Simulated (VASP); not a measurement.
# ScAl3As4 (P2/m) in VASP: further runs

The runs below take ScAl3As4 through single point, with PBE.

Everything below comes from runs of VASP 6.6.1. Logs are shortened: lines on timing, memory, paths and dates and some standing lists are left out, and cuts for length are marked.

### 1 The cell of the first run

Symmetry: P2/m, No. 10, monoclinic system. The conventional cell has a = 6.071 Å, b = 3.821 Å, c = 6.632 Å, α = 90.00°, β = 91.48°, γ = 90.00°. Within 3.6 Å of Sc (site symmetry 2/m) lie 6 As at 2.74 to 2.75 Å and 2 Al at 3.04 Å. Al (site symmetry 2/m) has 6 As at 2.63 to 2.69 Å and 2 Sc at 3.04 Å within 3.5 Å. Within 3.5 Å of Al (site symmetry 2/m) lie 6 As at 2.64 to 2.77 Å and 2 Al at 3.04 Å. Within 3.4 Å of Al (site symmetry 2/m) lie 6 As at 2.56 to 2.68 Å and 2 Al at 3.04 Å. Within 3.5 Å of As (site symmetry m) lie 5 Al at 2.64 to 2.69 Å and 1 Sc at 2.75 Å. Within 3.4 Å of As (site symmetry m) lie 4 Al at 2.56 to 2.77 Å and 2 Sc at 2.74 Å.

The cell was generated, and may not be a known phase.

### 2 Single point, PBE, collinear spin

File INCAR:

```
ALGO = Normal
EDIFF = 1E-6
ENCUT = 520
GGA = PE
ISIF = 2
ISMEAR = 0
ISPIN = 2
LASPH = True
LCHARG = True
LELF = True
LMAXMIX = 4
LORBIT = 11
LREAL = False
LVHAR = True
LWAVE = False
MAGMOM = 1 0 0 0 0 0 0 0
NBANDS = 34
NELM = 150
PREC = Accurate
SIGMA = 0.1
```

File KPOINTS:

```
k-points
0
Gamma
  4 4 4
```

File POSCAR:

```
ScAl3As4
1.0
    6.0710662232      0.0000000000      0.0000000000
    0.0000000000      3.8213788846      0.0000000000
   -0.1716768590      0.0000000000      6.6293243186
Sc Al As
1 3 4
Direct
    0.5000000000      0.5000000000      0.0000000000
    0.0000000000      0.5000000000      0.0000000000
    0.5000000000      0.0000000000      0.5000000000
    0.0000000000      0.0000000000      0.5000000000
    0.7492636877      0.5000000000      0.6600867185
    0.2507363123      0.5000000000      0.3399132815
    0.2294628664      0.0000000000      0.8300742563
    0.7705371336      0.0000000000      0.1699257437
```

Potentials or basis: VASP PAW PBE potentials, release 64 (Sc_sv, Al, As).

Launch:

```sh
$ cat potpaw_PBE.64/Sc_sv/POTCAR potpaw_PBE.64/Al/POTCAR potpaw_PBE.64/As/POTCAR > POTCAR
$ mpirun -np 1 vasp_std > vasp.out
```

OUTCAR:

```text
EDIFF = 1E-6
   ENCUT = 520
   GGA = PE
   ISIF = 2
   ISMEAR = 0
   ISPIN = 2
   LASPH = True
   LORBIT = 11
   LREAL = False
   NELM = 150
   PREC = Accurate

 ion  position               nearest neighbor table
   1  0.500  0.500  0.000-   7 2.74   8 2.74   7 2.74   8 2.74   5 2.75   6 2.75   2 3.04   2 3.04

   2  0.000  0.500  0.000-   7 2.63   8 2.63   7 2.63   8 2.63   5 2.69   6 2.69   1 3.04   1 3.04

   3  0.500  0.000  0.500-   5 2.64   6 2.64   5 2.64   6 2.64   7 2.77   8 2.77   4 3.04   4 3.04

   4  0.000  0.000  0.500-   7 2.56   8 2.56   5 2.68   6 2.68   5 2.68   6 2.68   3 3.04   3 3.04

   5  0.749  0.500  0.660-   3 2.64   3 2.64   4 2.68   4 2.68   2 2.69   1 2.75
   6  0.251  0.500  0.340-   3 2.64   3 2.64   4 2.68   4 2.68   2 2.69   1 2.75
   7  0.229  0.000  0.830-   4 2.56   2 2.63   2 2.63   1 2.74   1 2.74   3 2.77
   8  0.771  0.000  0.170-   4 2.56   2 2.63   2 2.63   1 2.74   1 2.74   3 2.77

  LATTYP: Found a simple monoclinic cell.
 ALAT       =     6.0710662232
 B/A-ratio  =     0.6294411466
 C/A-ratio  =     1.0923199689
 COS(beta)  =    -0.0258879056

  Lattice vectors:

 A1 = (   6.0710662232,   0.0000000000,   0.0000000000)
 A2 = (   0.0000000000,   3.8213788846,   0.0000000000)
 A3 = (  -0.1716768590,   0.0000000000,   6.6293243186)

Analysis of symmetry for initial positions (statically):
=====================================================================
 Subroutine PRICEL returns:
 Original cell was already a primitive cell.

 Routine SETGRP: Setting up the symmetry group for a
 simple monoclinic supercell.

 Subroutine GETGRP returns: Found  4 space group operations
 (whereof  4 operations were pure point group operations)
 out of a pool of  4 trial point group operations.

The static configuration has the point symmetry C_2h.

Analysis of symmetry for dynamics (positions and initial velocities):
=====================================================================
 Subroutine PRICEL returns:
 Original cell was already a primitive cell.

 Routine SETGRP: Setting up the symmetry group for a
 simple monoclinic supercell.

 Subroutine GETGRP returns: Found  4 space group operations
 (whereof  4 operations were pure point group operations)
 out of a pool of  4 trial point group operations.

The dynamic configuration has the point symmetry C_2h.

Analysis of structural, dynamic, and magnetic symmetry:
=====================================================================
 Subroutine PRICEL returns:
 Original cell was already a primitive cell.

 Routine SETGRP: Setting up the symmetry group for a
 simple monoclinic supercell.

 Subroutine GETGRP returns: Found  4 space group operations
 (whereof  4 operations were pure point group operations)
 out of a pool of  4 trial point group operations.

The overall configuration has the point symmetry C_2h.

 Subroutine INISYM returns: Found  4 space group operations
 (whereof  4 operations are pure point group operations),
 and found     1 'primitive' translations

----------------------------------------------------------------------------------------

                                     Primitive cell

  volume of cell :     153.7993

  direct lattice vectors                    reciprocal lattice vectors
     6.071066223  0.000000000  0.000000000     0.164715713  0.000000000  0.004265574
     0.000000000  3.821378885  0.000000000     0.000000000  0.261685645  0.000000000
    -0.171676859  0.000000000  6.629324319     0.000000000  0.000000000  0.150844936

  length of vectors
     6.071066223  3.821378885  6.631546868     0.164770935  0.261685645  0.150844936

  position of ions in fractional coordinates (direct lattice)
     0.500000000  0.500000000  0.000000000
     0.000000000  0.500000000  0.000000000
     0.500000000  0.000000000  0.500000000
     0.000000000  0.000000000  0.500000000
     0.749263688  0.500000000  0.660086718
     0.250736312  0.500000000  0.339913282
     0.229462866  0.000000000  0.830074256
[... 68 lines left out ...]
   total plane-waves  NPLWV =  67200
   dimension x,y,z NGX =    48 NGY =   28 NGZ =   50
   dimension x,y,z NGXF=    96 NGYF=   56 NGZF=  100
   ions per type =               1   3   4
   NGX,Y,Z   is equivalent  to a cutoff of  13.14, 12.18, 12.53 a.u.
   NGXF,Y,Z  is equivalent  to a cutoff of  26.29, 24.36, 25.07 a.u.
 SYSTEM =  unknown system
   PREC   = accura    normal or accurate (medium, high low for compatibility)
   ISTART =      0    job   : 0-new  1-cont  2-samecut
   ICHARG =      2    charge: 1-file 2-atom 10-const
   ISPIN  =      2    spin polarized calculation?
   LNONCOLLINEAR =      F non collinear calculations
   LSORBIT =      F    spin-orbit coupling
   LASPH  =      T    aspherical Exc in radial PAW
   ENCUT  =  520.0 eV  38.22 Ry    6.18 a.u.  11.29  7.11 12.33*2*pi/ulx,y,z
   NELM   =    150;   NELMIN=  2; NELMDL= -5     # of ELM steps
   EDIFF  = 0.1E-05   stopping-criterion for ELM
   LREAL  =      F    real-space projection
   EDIFFG = 0.1E-04   stopping-criterion for IOM
   NSW    =      0    number of steps for IOM
   IBRION =     -1    ionic relax: 0-MD 1-quasi-New 2-CG
   NFREE  =      0    steps in history (QN), initial steepest desc. (CG)
   ISIF   =      2    stress and relaxation
   ISYM   =      2    0-nonsym 1-usesym 2-fastsym
   POTIM  = 0.5000    time-step for ionic-motion
   TEBEG  =    0.0;   TEEND  =   0.0 temperature during run
   PSTRESS=    0.0 pullay stress
   NELECT =      40.0000    total number of electrons
   NUPDOWN=      -1.0000    fix difference up-down
   EMIN   =  10.00;   EMAX   =-10.00  energy-range for DOS
   EFERMI =   0.00;   METHOD = LEGACY
   ISMEAR =     0;   SIGMA  =   0.10  broadening in eV -4-tet -1-fermi 0-gaus
   EFERMI_NEDOS =   21; number of points for ismear=-14 and -15
   IALGO  =     38    algorithm
   IMIX   =      4    mixing-type and parameters
     AMIX     =   0.40;   BMIX     =  1.00
     AMIX_MAG =   1.60;   BMIX_MAG =  1.00
  volume/ion in A,a.u.               =      19.22       129.74
  Fermi-wavevector in a.u.,A,eV,Ry     =   1.044985  1.974735 14.857475  1.091994
  Thomas-Fermi vector in A             =   2.179761
   LORBIT       =     11    0 simple, 1 ext, 2 COOP (PROOUT), +10 PAW based schemes
   GGA     = PE    functional components
   LHFCALC =     F    Hartree Fock is set to
   AEXX    =    0.0000 exact exchange contribution
   IVDW    =     0    specifies the selected vdW correction
   LEPSILON=     F    determine dielectric tensor
   LRPA    =     F    only Hartree local field effects (RPA)
 spin polarized calculation
 Gauss-broadening in eV      SIGMA  =   0.10
  energy-cutoff  :      520.00
  volume of cell :      153.80
 maximum number of plane-waves:      4164
 NGX is ok and might be reduce to    48

 number of electron      40.0000003 magnetization      -0.0003027

 number of electron      40.0000003 magnetization       0.0000280

 Free energy of the ion-electron system (eV)
  ---------------------------------------------------
  ext. energy  EPLUGINS =         0.00000000
  ---------------------------------------------------
  free energy    TOTEN  =       -39.98964571 eV

  energy without entropy =      -39.98607522  energy(sigma->0) =      -39.98786047

 E-fermi :   5.9848     XC(G=0): -10.1443

 val. band max:        5.9020262015   @ k =   0.0000   0.2500   0.0000
 cond. band min:       6.0721520699   @ k =   0.0000   0.0000   0.0000
 fundamental gap:      0.1701258684
 Fermi energy:         5.9847793375

 spin component 1

 k-point     1 :       0.0000    0.0000    0.0000
  band No.  band energies     occupation
      1     -43.8201      1.00000
      2     -22.4969      1.00000
      3     -22.4639      1.00000
      4     -22.4460      1.00000
      5      -6.9503      1.00000
      6      -4.8613      1.00000
[... 829 lines left out ...]
     31      11.4342      0.00000
     32      11.4640      0.00000

 [... further k-points ...]

 spin component 2

 k-point     1 :       0.0000    0.0000    0.0000
  band No.  band energies     occupation
      1     -43.8201      1.00000
      2     -22.4969      1.00000
      3     -22.4640      1.00000
      4     -22.4460      1.00000
      5      -6.9503      1.00000
      6      -4.8613      1.00000
[... 829 lines left out ...]
     31      11.4342      0.00000
     32      11.4639      0.00000

 [... further k-points ...]

 [bands above 32 left out]

------------------------ aborting loop because EDIFF is reached ----------------------------------------

  FORCE on cell =-STRESS in cart. coord.  units (eV):
  Direction    XX          YY          ZZ          XY          YZ          ZX
  --------------------------------------------------------------------------------------
  -------------------------------------------------------------------------------------
  Total        0.2357250      0.9549288     -0.4735046      0.0000000      0.0000000     -0.2616645
  in kB        2.4556242      9.9478040     -4.9326519      0.0000000      0.0000000     -2.7258443
  external PRESSURE =       2.4902587 kB  Pullay stress =       0.0000000 kB

 VOLUME and BASIS-vectors are now :
 -----------------------------------------------------------------------------
  energy-cutoff  :      520.00
  volume of cell :      153.80
      direct lattice vectors                 reciprocal lattice vectors
     6.071066223  0.000000000  0.000000000     0.164715713  0.000000000  0.004265574
     0.000000000  3.821378885  0.000000000     0.000000000  0.261685645  0.000000000
    -0.171676859  0.000000000  6.629324319     0.000000000  0.000000000  0.150844936

 POSITION                                       TOTAL-FORCE (eV/Angst)
 -----------------------------------------------------------------------------------
      3.03553      1.91069      0.00000        -0.000000      0.000000      0.000000
      0.00000      1.91069      0.00000        -0.000000      0.000000      0.000000
      2.94969      0.00000      3.31466        -0.000000      0.000000      0.000000
     -0.08584      0.00000      3.31466        -0.000000      0.000000      0.000000
      4.43551      1.91069      4.37593        -0.003482      0.000000      0.002044
      1.46388      1.91069      2.25340         0.003482     -0.000000     -0.002044
      1.25058      0.00000      5.50283        -0.038396      0.000000      0.010648
      4.64881      0.00000      1.12649         0.038396      0.000000     -0.010648
 -----------------------------------------------------------------------------------
    total drift:                               -0.000000     -0.000000      0.000000

  FREE ENERGIE OF THE ION-ELECTRON SYSTEM (eV)
  ---------------------------------------------------
  free  energy   TOTEN  =       -39.9896457115 eV

  energy  without entropy=      -39.9860752228  energy(sigma->0) =      -39.98786047

 total charge

# of ion       s       p       d       tot
------------------------------------------
    1        2.188   6.155   1.078   9.421
    2        0.376   0.330   0.000   0.705
    3        0.383   0.296   0.000   0.679
    4        0.375   0.316   0.000   0.692
    5        1.218   1.596   0.028   2.842
    6        1.218   1.596   0.028   2.842
    7        1.216   1.612   0.028   2.856
    8        1.216   1.612   0.028   2.856
--------------------------------------------------
tot          8.191  13.512   1.191  22.893

 magnetization (x)

# of ion       s       p       d       tot
------------------------------------------
    1        0.000   0.000   0.000   0.000
    2       -0.000   0.000   0.000  -0.000
    3        0.000  -0.000   0.000   0.000
    4        0.000  -0.000   0.000  -0.000
    5       -0.000  -0.000  -0.000  -0.000
    6       -0.000  -0.000  -0.000  -0.000
    7       -0.000  -0.000   0.000  -0.000
    8       -0.000  -0.000   0.000  -0.000
--------------------------------------------------
tot         -0.000  -0.000   0.000   0.000
```

Wall time 3.3 min (1 thread of Intel Xeon 6975P-C (Granite Rapids), shared host); peak memory 0.42 GiB.

Results:

| Property | Result |
| --- | --- |
| Free energy | -39.9896 eV |
| Pressure | 0.2 GPa |
| Largest force | 0.040 eV/Å |
| Band gap on the k mesh | zero (filled and empty bands overlap) |
| Net moment | 0.00 μB per cell |
| Valence electrons inside the program's atomic spheres | Sc 9.42; Al 0.70, 0.68, 0.69; As 2.84, 2.86 (each value once) |

Forces on the atoms (eV/Å):
```
Sc   0.000  0.000  0.000
Al   0.000  0.000  0.000
Al   0.000  0.000  0.000
Al   0.000  0.000  0.000
As  -0.003  0.000  0.002
As   0.003  0.000 -0.002
As  -0.038  0.000  0.011
As   0.038  0.000 -0.011
```

Caveat: the k points lie up to 0.41 Å⁻¹ apart; semilocal functionals underestimate gaps, and a narrow one can read as zero.

### 3 Single point, PBE

File INCAR:

```
PREC     = Accurate       # precision mode
ENCUT    = 500            # plane-wave cutoff, eV
EDIFF    = 1E-6           # SCF threshold, eV
ISMEAR   = 0              # smearing method
SIGMA    = 0.1            # smearing width, eV
LREAL    = False          # projectors in reciprocal space
LASPH    = True           # aspherical terms in the spheres
NELM     = 120            # most SCF steps
ALGO     = Normal         # electronic algorithm
ISIF     = 2              # what is computed and relaxed
LWAVE    = False          # write WAVECAR
LCHARG   = True           # write CHGCAR
GGA      = PE             # functional
LELF     = True           # ELF
LVHAR    = True         
NBANDS   = 30             # bands
GGA_COMPAT= False
```

File KPOINTS:

```
regular mesh
0
Gamma
  4 4 4
```

POSCAR is that of step 2.

Potentials or basis: VASP PAW PBE potentials, release 64 (Sc_sv, Al, As).

Launch:

```sh
$ cat potpaw_PBE.64/Sc_sv/POTCAR potpaw_PBE.64/Al/POTCAR potpaw_PBE.64/As/POTCAR > POTCAR
$ mpirun -np 1 vasp_std > vasp.out
```

Run time: 2.1 min. Hardware: 1 thread of Intel Xeon 8481C, shared host; peak memory 0.31 GiB.

The run converged. Its results:

```yaml
Free_energy: -39.9895 eV
Pressure: 0.2 GPa
Largest_force: 0.040 eV/Å
Band_gap_on_the_k_mesh: zero (bands 20 and 21 overlap by 0.41 eV)
```

Forces in eV/Å, atoms in the order of the input:
```
Sc   0.000  0.000  0.000
Al   0.000  0.000  0.000
Al   0.000  0.000  0.000
Al   0.000  0.000  0.000
As  -0.004  0.000  0.002
As   0.004  0.000 -0.002
As  -0.038  0.000  0.011
As   0.038  0.000 -0.011
```

Stress tensor (GPa, compression positive):
```
 0.25  0.00 -0.27
 0.00  0.99  0.00
-0.27  0.00 -0.49
```

Levels at points of the mesh, in eV from the Fermi level:
```csv
k point,band 18,band 19,band 20,band 21,band 22,band 23
"(0.00, 0.00, 0.00)",-0.31,-0.19,0.09,0.59,0.63,1.76
"(0.50, 0.00, 0.00)",-0.91,-0.26,-0.17,0.23,0.82,0.96
"(0.00, 0.50, 0.00)",-2.40,-2.23,-1.26,-0.19,0.95,2.04
"(0.50, 0.50, 0.00)",-1.47,-0.71,-0.63,1.37,1.39,1.63
"(0.00, 0.00, 0.50)",-0.78,-0.32,-0.14,0.36,1.73,1.83
"(0.50, 0.00, 0.50)",-1.57,-1.47,-0.38,0.17,1.62,1.64
"(0.00, 0.50, 0.50)",-2.19,-1.29,-0.83,0.13,0.50,0.61
"(0.50, 0.50, 0.50)",-1.93,-1.35,-0.84,0.68,0.79,0.86
```

Caveat: the k points lie up to 0.41 Å⁻¹ apart; semilocal functionals underestimate gaps, and a narrow one can read as zero.

The gap in the log of VASP goes by the Fermi energy; the results here count the filled bands.